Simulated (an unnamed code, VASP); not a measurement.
**One calculation of ScIn4, two programs**

```
Sc In
1.0
    -3.13358    3.13358    3.13358
     3.13358   -3.13358    3.13358
     3.13358    3.13358   -3.13358
Sc In
1 4
Direct
  0.00000 0.00000 0.00000
  0.00000 0.00000 0.50000
  0.00000 0.50000 0.00000
  0.50000 0.00000 0.00000
  0.50000 0.50000 0.50000
```

Change from the starting cell: species swapped into the CrGa4 type (Im-3m, No. 229).

Alike in both runs: task relaxation of cell and atoms; functional PBE; k mesh 4 × 4 × 4; occupations gaussian, width 0.1 eV; no spin polarisation.

|  | VASP | unnamed code |
| --- | --- | --- |
| version | VASP 6.6.1 | unnamed code |
| potentials or method | VASP PAW PBE potentials, release 64 (Sc_sv, In_d), cutoff 600 eV | scalar-relativistic, plane waves, PAW |
| valence electrons in the cell | 63 | 63 |

VASP gave:

- gap on the k mesh at the Fermi level, each at its own relaxed structure (eV): none
- relaxed volume (Å³/atom): 30.97
- relaxed cell length with the largest relative difference (Å): 5.859

**Question.** What did the unnamed code give for the same quantities?

**Answer.** gap on the k mesh at the Fermi level, each at its own relaxed structure (eV): none; relaxed volume (Å³/atom): 30.90; relaxed cell length with the largest relative difference (Å): 5.855.

A gap of «none» marks a metal or a gap that the smearing closes.

Noted on VASP's run: the volume moved by over 15 %.

How long it took:

|  | VASP | unnamed code |
| --- | --- | --- |
| wall time | not given | 11 s |
| run on | 1 core | 1 thread |
| processor | AMD EPYC 7R43 (Zen 3) | Intel Xeon Platinum 8488C (Sapphire Rapids) |
| launch command | `mpirun -np 1 vasp_std > vasp.out` | `dft run input.yaml --threads 1 --pin off --max-ram 2560MiB --backend cpu --events-out ev --progress --plain --runs-dir out` |

Each time is that of a single run on a host shared with other jobs, which can slow it. The unnamed code's time covers its whole relaxation, of 5 steps. The unnamed code was a development build. These times show the scale of the cost.
